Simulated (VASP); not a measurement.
# RaH2 (Fm-3m) in VASP: notebook, part 3 of 3

VASP 6.6.1.

### 4 Single point, PBEsol (23.32 Å³/atom)

This run uses another cell than the first one, of 23.32 Å³/atom.

INCAR reads:

```
SYSTEM = RaH2
ALGO     = Normal         ! electronic algorithm
EDIFF    = 1E-6           ! SCF threshold, eV
ENCUT    = 500            ! plane-wave cutoff, eV
GGA      = PS             ! functional
GGA_COMPAT= .FALSE.      
ISIF     = 2              ! what is computed and relaxed
ISMEAR   = 0              ! smearing method
LASPH    = .TRUE.         ! aspherical terms in the spheres
LCHARG   = .FALSE.        ! write CHGCAR
LREAL    = .FALSE.        ! projectors in reciprocal space
LWAVE    = .FALSE.        ! write WAVECAR
NBANDS   = 13             ! bands
NELM     = 120            ! most SCF steps
PREC     = Accurate       ! precision mode
SIGMA    = 0.05           ! smearing width, eV
```

KPOINTS reads:

```
k-points
0
G
  6 6 6
  0 0 0
```

POSCAR reads:

```
RaH2
1.0
    0.0000000000      3.2705881167      3.2705881167
    3.2705881167      0.0000000000      3.2705881167
    3.2705881167      3.2705881167      0.0000000000
Ra H
1 2
Direct
    0.0000000000      0.0000000000      0.0000000000
    0.2500000000      0.2500000000      0.2500000000
    0.7500000000      0.7500000000      0.7500000000
```

Potentials or basis: VASP PAW PBE potentials, release 64 (Ra_sv, H).

On the command line:

```
$ cat potpaw_PBE.64/Ra_sv/POTCAR potpaw_PBE.64/H/POTCAR > POTCAR
$ mpirun -np 1 vasp_std > vasp.out
```

OUTCAR:

```text
SYSTEM = RaH2
   EDIFF = 1E-6
   ENCUT = 500
   GGA = PS
   ISIF = 2
   ISMEAR = 0
   LASPH = .TRUE.
   LREAL = .FALSE.
   NELM = 120
   PREC = Accurate

 ion  position               nearest neighbor table
   1  0.000  0.000  0.000-
   2  0.250  0.250  0.250-
   3  0.750  0.750  0.750-

  LATTYP: Found a face centered cubic cell.
 ALAT       =     6.5411762334

  Lattice vectors:

 A1 = (   0.0000000000,   3.2705881167,   3.2705881167)
 A2 = (   3.2705881167,   0.0000000000,   3.2705881167)
 A3 = (   3.2705881167,   3.2705881167,   0.0000000000)

Analysis of symmetry for initial positions (statically):
=====================================================================
 Subroutine PRICEL returns:
 Original cell was already a primitive cell.

 Routine SETGRP: Setting up the symmetry group for a
 face centered cubic supercell.

 Subroutine GETGRP returns: Found 48 space group operations
 (whereof 48 operations were pure point group operations)
 out of a pool of 48 trial point group operations.

The static configuration has the point symmetry O_h .

Analysis of symmetry for dynamics (positions and initial velocities):
=====================================================================
 Subroutine PRICEL returns:
 Original cell was already a primitive cell.

 Routine SETGRP: Setting up the symmetry group for a
 face centered cubic supercell.

 Subroutine GETGRP returns: Found 48 space group operations
 (whereof 48 operations were pure point group operations)
 out of a pool of 48 trial point group operations.

The dynamic configuration has the point symmetry O_h .

 Subroutine INISYM returns: Found 48 space group operations
 (whereof 48 operations are pure point group operations),
 and found     1 'primitive' translations

----------------------------------------------------------------------------------------

                                     Primitive cell

  volume of cell :      69.9693

  direct lattice vectors                    reciprocal lattice vectors
     0.000000000  3.270588117  3.270588117    -0.152877703  0.152877703  0.152877703
     3.270588117  0.000000000  3.270588117     0.152877703 -0.152877703  0.152877703
     3.270588117  3.270588117  0.000000000     0.152877703  0.152877703 -0.152877703

  length of vectors
     4.625310072  4.625310072  4.625310072     0.264791950  0.264791950  0.264791950

  position of ions in fractional coordinates (direct lattice)
     0.000000000  0.000000000  0.000000000
     0.250000000  0.250000000  0.250000000
     0.750000000  0.750000000  0.750000000

  ion indices of the primitive-cell ions
   primitive index   ion index
                 1           1
                 2           2
                 3           3

----------------------------------------------------------------------------------------

 KPOINTS: k-points

Automatic generation of k-mesh.
 Grid dimensions read from file:
 generate k-points for:    6    6    6

 Generating k-lattice:

  Cartesian coordinates                     Fractional coordinates (reciprocal lattice)
    -0.025479617  0.025479617  0.025479617     0.166666667  0.000000000  0.000000000
     0.025479617 -0.025479617  0.025479617     0.000000000  0.166666667  0.000000000
     0.025479617  0.025479617 -0.025479617     0.000000000  0.000000000  0.166666667

  Length of vectors
     0.044131992  0.044131992  0.044131992

  Shift w.r.t. Gamma in fractional coordinates (k-lattice)
     0.000000000  0.000000000  0.000000000

 Subroutine IBZKPT returns following result:
 ===========================================

 Found     16 irreducible k-points:

 Following reciprocal coordinates:
            Coordinates               Weight
  0.000000  0.000000  0.000000      1.000000
  0.166667  0.000000  0.000000      8.000000
  0.333333  0.000000  0.000000      8.000000
  0.500000  0.000000  0.000000      4.000000
  0.166667  0.166667  0.000000      6.000000
  0.333333  0.166667  0.000000     24.000000
[... 8 lines left out ...]
 -0.333333  0.333333  0.166667     24.000000
 -0.333333  0.500000  0.166667     12.000000
   k-points           NKPTS =     16   k-points in BZ     NKDIM =     16   number of bands    NBANDS=     13
   number of dos      NEDOS =    301   number of ions     NIONS =      3
   total plane-waves  NPLWV =  46656
   dimension x,y,z NGX =    36 NGY =   36 NGZ =   36
   dimension x,y,z NGXF=    72 NGYF=   72 NGZF=   72
   ions per type =               1   2
   NGX,Y,Z   is equivalent  to a cutoff of  12.94, 12.94, 12.94 a.u.
   NGXF,Y,Z  is equivalent  to a cutoff of  25.88, 25.88, 25.88 a.u.
 SYSTEM =  RaH2
   PREC   = accura    normal or accurate (medium, high low for compatibility)
   ISTART =      0    job   : 0-new  1-cont  2-samecut
   ICHARG =      2    charge: 1-file 2-atom 10-const
   ISPIN  =      1    spin polarized calculation?
   LNONCOLLINEAR =      F non collinear calculations
   LSORBIT =      F    spin-orbit coupling
   LASPH  =      T    aspherical Exc in radial PAW
   ENCUT  =  500.0 eV  36.75 Ry    6.06 a.u.   8.43  8.43  8.43*2*pi/ulx,y,z
   NELM   =    120;   NELMIN=  2; NELMDL= -5     # of ELM steps
   EDIFF  = 0.1E-05   stopping-criterion for ELM
   LREAL  =      F    real-space projection
   EDIFFG = 0.1E-04   stopping-criterion for IOM
   NSW    =      0    number of steps for IOM
   IBRION =     -1    ionic relax: 0-MD 1-quasi-New 2-CG
   NFREE  =      0    steps in history (QN), initial steepest desc. (CG)
   ISIF   =      2    stress and relaxation
   ISYM   =      2    0-nonsym 1-usesym 2-fastsym
   POTIM  = 0.5000    time-step for ionic-motion
   TEBEG  =    0.0;   TEEND  =   0.0 temperature during run
   PSTRESS=    0.0 pullay stress
   NELECT =      12.0000    total number of electrons
   NUPDOWN=      -1.0000    fix difference up-down
   EMIN   =  10.00;   EMAX   =-10.00  energy-range for DOS
[... 5 lines left out ...]
     AMIX     =   0.40;   BMIX     =  1.00
     AMIX_MAG =   1.60;   BMIX_MAG =  1.00
  volume/ion in A,a.u.               =      23.32       157.39
  Fermi-wavevector in a.u.,A,eV,Ry     =   0.909563  1.718825 11.256163  0.827305
  Thomas-Fermi vector in A             =   2.033622
   LORBIT       =      0    0 simple, 1 ext, 2 COOP (PROOUT), +10 PAW based schemes
   GGA     = PS    functional components
   LHFCALC =     F    Hartree Fock is set to
   AEXX    =    0.0000 exact exchange contribution
   IVDW    =     0    specifies the selected vdW correction
   LEPSILON=     F    determine dielectric tensor
   LRPA    =     F    only Hartree local field effects (RPA)
 non-spin polarized calculation
 Gauss-broadening in eV      SIGMA  =   0.05
  energy-cutoff  :      500.00
  volume of cell :       69.97
 maximum number of plane-waves:      1807
 NGX is ok and might be reduce to    36
   NGX = 17   NGY = 17   NGZ = 17

 number of electron      12.0000000 magnetization

 Free energy of the ion-electron system (eV)
  ---------------------------------------------------
  ext. energy  EPLUGINS =         0.00000000
  ---------------------------------------------------
  free energy    TOTEN  =        -9.27663251 eV

  energy without entropy =       -9.27663251  energy(sigma->0) =       -9.27663251

 E-fermi :   1.1428     XC(G=0):  -7.9069

 val. band max:        0.8236543074   @ k =   0.0000   0.0000   0.0000
 cond. band min:       2.1931124546   @ k =   0.5000   0.5000   0.0000
 fundamental gap:      1.3694581471
 Fermi energy:         1.1427705676

 k-point     1 :       0.0000    0.0000    0.0000
  band No.  band energies     occupation
      1     -27.6513      2.00000
      2      -9.1466      2.00000
      3      -9.1466      2.00000
      4      -9.1466      2.00000
      5      -2.6049      2.00000
      6       0.8237      2.00000
      7       4.6845      0.00000
      8       4.6845      0.00000
      9       4.6845      0.00000
     10       6.9165      0.00000
     11       6.9165      0.00000
     12       8.2792      0.00000
     13       8.6942      0.00000
[... 225 lines left out ...]
 k-point    16 :      -0.3333    0.5000    0.1667
  band No.  band energies     occupation
      1     -27.6153      2.00000
      2      -9.7373      2.00000
      3      -9.4959      2.00000
      4      -9.3721      2.00000
      5      -0.4685      2.00000
      6       0.2179      2.00000
      7       2.7988      0.00000
      8       5.2278      0.00000
      9       7.6923      0.00000
     10       8.1287      0.00000
     11       8.5828      0.00000
     12       8.6131      0.00000
     13      10.0969      0.00000

------------------------ aborting loop because EDIFF is reached ----------------------------------------

  FORCE on cell =-STRESS in cart. coord.  units (eV):
  Direction    XX          YY          ZZ          XY          YZ          ZX
  --------------------------------------------------------------------------------------
  -------------------------------------------------------------------------------------
  Total       -0.4630668     -0.4630668     -0.4630668      0.0000000      0.0000000      0.0000000
  in kB      -10.6034382    -10.6034382    -10.6034382      0.0000000      0.0000000      0.0000000
  external PRESSURE =     -10.6034382 kB  Pullay stress =       0.0000000 kB

 VOLUME and BASIS-vectors are now :
 -----------------------------------------------------------------------------
  energy-cutoff  :      500.00
  volume of cell :       69.97
      direct lattice vectors                 reciprocal lattice vectors
     0.000000000  3.270588117  3.270588117    -0.152877703  0.152877703  0.152877703
     3.270588117  0.000000000  3.270588117     0.152877703 -0.152877703  0.152877703
     3.270588117  3.270588117  0.000000000     0.152877703  0.152877703 -0.152877703

 POSITION                                       TOTAL-FORCE (eV/Angst)
 -----------------------------------------------------------------------------------
      0.00000      0.00000      0.00000         0.000000      0.000000     -0.000000
      1.63529      1.63529      1.63529         0.000000      0.000000      0.000000
      4.90588      4.90588      4.90588        -0.000000     -0.000000     -0.000000
 -----------------------------------------------------------------------------------
    total drift:                               -0.000000      0.000000      0.000000

  FREE ENERGIE OF THE ION-ELECTRON SYSTEM (eV)
  ---------------------------------------------------
  free  energy   TOTEN  =        -9.2766325086 eV

  energy  without entropy=       -9.2766325086  energy(sigma->0) =       -9.27663251
```

Wall time 26 s (1 thread of Intel Xeon Platinum 8488C (Sapphire Rapids), shared host); peak memory 0.21 GiB.

Results:

- Free energy: -9.2766 eV
- Pressure: -1.1 GPa
- Band gap on the k mesh: 1.37 eV (least direct gap 1.63 eV)

Caveat: the PAW data sets were made with another functional, which shifts forces and pressure a little; spin-orbit coupling is left out, which moves the levels of the heavy elements. A k mesh can miss the band edges.

### 5 Single point, PBEsol (25.19 Å³/atom)

This run uses another cell than the first one, of 25.19 Å³/atom.

INCAR reads:

```
PREC     = Accurate       # precision mode
ENCUT    = 500            # plane-wave cutoff, eV
EDIFF    = 1E-6           # SCF threshold, eV
ISMEAR   = 0              # smearing method
SIGMA    = 0.05           # smearing width, eV
LREAL    = False          # projectors in reciprocal space
LASPH    = True           # aspherical terms in the spheres
NELM     = 120            # most SCF steps
ALGO     = Normal         # electronic algorithm
ISIF     = 2              # what is computed and relaxed
LWAVE    = False          # write WAVECAR
LCHARG   = False          # write CHGCAR
GGA      = PS             # functional
NBANDS   = 13             # bands
GGA_COMPAT= False
```

KPOINTS reads:

```
Automatic mesh
0
Gamma
  6 6 6
```

POSCAR reads:

```
RaH2
1.0
    0.0000000000      3.3555316466      3.3555316466
    3.3555316466      0.0000000000      3.3555316466
    3.3555316466      3.3555316466      0.0000000000
Ra H
1 2
Direct
    0.0000000000      0.0000000000      0.0000000000
    0.2500000000      0.2500000000      0.2500000000
    0.7500000000      0.7500000000      0.7500000000
```

On the command line:

```
$ cat potpaw_PBE.64/Ra_sv/POTCAR potpaw_PBE.64/H/POTCAR > POTCAR
$ mpirun -np 1 vasp_std > vasp.out
```

It took 26 s on 1 thread of Intel Xeon Platinum 8488C (Sapphire Rapids), shared host; peak memory 0.21 GiB.

Results (log left out):

- Free energy: -9.2127 eV
- Pressure: -2.6 GPa
- Band gap on the k mesh: 1.42 eV (least direct gap 1.87 eV)

Levels at points of the mesh, in eV from the valence-band top:
```csv
k point,band 4,band 5,band 6,band 7,band 8,band 9
"(0.00, 0.00, 0.00)",-10.23,-3.30,0.00,3.76,3.76,3.76
"(0.50, 0.00, 0.00)",-10.29,-2.07,-0.40,3.80,3.80,4.74
"(0.50, 0.50, 0.00)",-10.40,-1.52,-0.45,1.42,6.38,6.38
```

Caveat: the PAW data sets were made with another functional, which shifts forces and pressure a little; spin-orbit coupling is left out, which moves the levels of the heavy elements.

### 6 Single point, PBEsol (26.51 Å³/atom)

This run uses another cell than the first one, of 26.51 Å³/atom.

INCAR reads:

```
PREC = Accurate
ENCUT = 500
EDIFF = 1E-6
ISMEAR = 0
SIGMA = 0.05
LREAL = F
LASPH = T
NELM = 120
ALGO = Normal
ISIF = 2
LWAVE = F
LCHARG = F
GGA = PS
NBANDS = 13
GGA_COMPAT = F
```

KPOINTS is that of step 5.

POSCAR reads:

```
RaH2
1.0
    0.0000000000      3.4133970120      3.4133970120
    3.4133970120      0.0000000000      3.4133970120
    3.4133970120      3.4133970120      0.0000000000
Ra H
1 2
Direct
    0.0000000000      0.0000000000      0.0000000000
    0.2500000000      0.2500000000      0.2500000000
    0.7500000000      0.7500000000      0.7500000000
```

Potentials or basis: VASP PAW PBE potentials, release 64 (Ra_sv, H).

On the command line:

```
$ cat potpaw_PBE.64/Ra_sv/POTCAR potpaw_PBE.64/H/POTCAR > POTCAR
$ mpirun -np 1 vasp_std > vasp.out
```

OUTCAR:

```text
PREC = Accurate
   ENCUT = 500
   EDIFF = 1E-6
   ISMEAR = 0
   LREAL = F
   LASPH = T
   NELM = 120
   ISIF = 2
   GGA = PS

 ion  position               nearest neighbor table
   1  0.000  0.000  0.000-
   2  0.250  0.250  0.250-
   3  0.750  0.750  0.750-

  LATTYP: Found a face centered cubic cell.
 ALAT       =     6.8267940240

  Lattice vectors:

 A1 = (   0.0000000000,   3.4133970120,   3.4133970120)
 A2 = (   3.4133970120,   0.0000000000,   3.4133970120)
 A3 = (   3.4133970120,   3.4133970120,   0.0000000000)

Analysis of symmetry for initial positions (statically):
=====================================================================
 Subroutine PRICEL returns:
 Original cell was already a primitive cell.

 Routine SETGRP: Setting up the symmetry group for a
 face centered cubic supercell.

 Subroutine GETGRP returns: Found 48 space group operations
 (whereof 48 operations were pure point group operations)
 out of a pool of 48 trial point group operations.

[... 166 lines left out ...]
      3     -10.0502      2.00000
      4     -10.0502      2.00000
      5      -2.8570      2.00000
      6       0.3463      2.00000
      7       4.0407      0.00000
      8       4.0407      0.00000
      9       4.0407      0.00000
     10       5.9870      0.00000
     11       5.9870      0.00000
     12       7.2307      0.00000
     13       7.9759      0.00000
[... 226 lines left out ...]
  band No.  band energies     occupation
      1     -28.5080      2.00000
      2     -10.4257      2.00000
      3     -10.2729      2.00000
      4     -10.1961      2.00000
      5      -0.8757      2.00000
      6      -0.4275      2.00000
      7       2.3386      0.00000
      8       4.4154      0.00000
      9       6.7347      0.00000
     10       7.0954      0.00000
     11       7.2865      0.00000
     12       7.3994      0.00000
     13       8.8688      0.00000

------------------------ aborting loop because EDIFF is reached ----------------------------------------

  FORCE on cell =-STRESS in cart. coord.  units (eV):
  Direction    XX          YY          ZZ          XY          YZ          ZX
  --------------------------------------------------------------------------------------
  -------------------------------------------------------------------------------------
  Total       -1.6910022     -1.6910022     -1.6910022      0.0000000      0.0000000     -0.0000000
  in kB      -34.0615454    -34.0615454    -34.0615454      0.0000000      0.0000000     -0.0000000
  external PRESSURE =     -34.0615454 kB  Pullay stress =       0.0000000 kB

 VOLUME and BASIS-vectors are now :
 -----------------------------------------------------------------------------
  energy-cutoff  :      500.00
  volume of cell :       79.54
      direct lattice vectors                 reciprocal lattice vectors
     0.000000000  3.413397012  3.413397012    -0.146481642  0.146481642  0.146481642
     3.413397012  0.000000000  3.413397012     0.146481642 -0.146481642  0.146481642
     3.413397012  3.413397012  0.000000000     0.146481642  0.146481642 -0.146481642

 POSITION                                       TOTAL-FORCE (eV/Angst)
 -----------------------------------------------------------------------------------
      0.00000      0.00000      0.00000         0.000000     -0.000000      0.000000
      1.70670      1.70670      1.70670         0.000000      0.000000     -0.000000
      5.12010      5.12010      5.12010        -0.000000     -0.000000     -0.000000
 -----------------------------------------------------------------------------------
    total drift:                               -0.000000      0.000000      0.000000

  FREE ENERGIE OF THE ION-ELECTRON SYSTEM (eV)
  ---------------------------------------------------
  free  energy   TOTEN  =        -9.1389400103 eV

  energy  without entropy=       -9.1389400103  energy(sigma->0) =       -9.13894001
```

Run time: 26 s. Hardware: 1 thread of Intel Xeon Platinum 8488C (Sapphire Rapids), shared host; peak memory 0.21 GiB.

What came out:

| Property | Result |
| --- | --- |
| Free energy | -9.1389 eV |
| Pressure | -3.4 GPa |
| Band gap on the k mesh | 1.46 eV (least direct gap 2.01 eV) |

Caveat: the cell stands under tension; the PAW data sets were made with another functional, which shifts forces and pressure a little; spin-orbit coupling is left out, which moves the levels of the heavy elements. A k mesh can miss the band edges.

### 7 Overview

| cell | smearing | gap on the mesh (eV) | pressure (GPa) |
| --- | --- | --- | --- |
| a = 4.565 Å, angles 60.0°, 3 atoms | fermi-dirac 0.005 eV | 1.34 | -0.1 |
| a = 4.665 Å, angles 60.0°, 3 atoms | gaussian 0.05 eV | 1.39 | -1.6 |
| a = 4.625 Å, angles 60.0°, 3 atoms | gaussian 0.05 eV | 1.37 | -1.1 |
| a = 4.745 Å, angles 60.0°, 3 atoms | gaussian 0.05 eV | 1.42 | -2.6 |
| a = 4.827 Å, angles 60.0°, 3 atoms | gaussian 0.05 eV | 1.46 | -3.4 |

Alike in all rows: task single point; level PBEsol; potentials or basis VASP PAW PBE potentials, release 64 (Ra_sv, H); no spin polarisation; k mesh 6 × 6 × 6; cutoff (eV) 500.

Caveats: the PAW data sets were made with another functional, which shifts forces and pressure a little; spin-orbit coupling is left out, which moves the levels of the heavy elements; the cell stands under tension (at least some runs).

Total energies depend on the potentials used, so only differences within one code and one set of settings carry meaning.
